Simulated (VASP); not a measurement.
Set up this calculation in VASP 6.6.1, as the native input.

* Task: single point
* Functional: PBE
* Potentials or basis: VASP PAW PBE potentials, release 64 (Al, Co)
* Cutoff: 520 eV
* k mesh: 22 × 16 × 16
* Occupations: gaussian, width 0.15 eV
* Spin: no spin polarisation
* Dipole correction: no
* Further INCAR settings: ALGO = Fast; EDIFF = 1e-07; NBANDS = 20

The structure of AlCo lies in POSCAR:

```
AlCo
1.0
   -2.8519023960      0.0000000000      0.0000000000
    0.0000000000      2.8519023960      2.8519023960
    0.0000000000      2.8519023960     -2.8519023960
Al Co
2 2
Direct
    0.0000000000      0.0276724946     -0.0276724946
    0.0000000000      0.4723275054      0.5276724946
    0.5000000000      0.5328727940      0.0328727940
    0.5000000000     -0.0328727940      0.4671272060
```

This cell differs from its parent crystal: atoms displaced along a vibrational mode.

The input as run:

INCAR

```
SYSTEM = AlCo
ALGO = Fast
EDIFF = 1E-7
ENCUT = 520
GGA = PE
ISIF = 2
ISMEAR = 0
LASPH = .True.
LCHARG = .False.
LREAL = .False.
LWAVE = .False.
NBANDS = 20
NELM = 100
PREC = Accurate
SIGMA = 0.15
```

KPOINTS

```
k-points
0
Gamma
  22 16 16
  0 0 0
```

Potentials or basis: VASP PAW PBE potentials, release 64 (Al, Co).

Run with:

```console
$ cat potpaw_PBE.64/Al/POTCAR potpaw_PBE.64/Co/POTCAR > POTCAR
$ mpirun -np 1 vasp_std > vasp.out
```

It gave:

| Item | Value |
| --- | --- |
| Pressure | 2.7 GPa |
| Largest force | 1.426 eV/Å |
| Band gap on the k mesh | zero (bands 12 and 13 overlap by 1.01 eV) |

Caveat: the cell differs from its parent crystal (atoms displaced along a vibrational mode); the stress differs along the axes, from -2 to 7 GPa; the run has no spin polarisation; forces of over 1 eV/Å act on the atoms, so gaps and moduli don't describe the material at rest.

Run time: 6.7 min on 1 thread of Oxide Virtual Turin-like Processor, with other jobs on the host, peak memory 0.71 GiB.
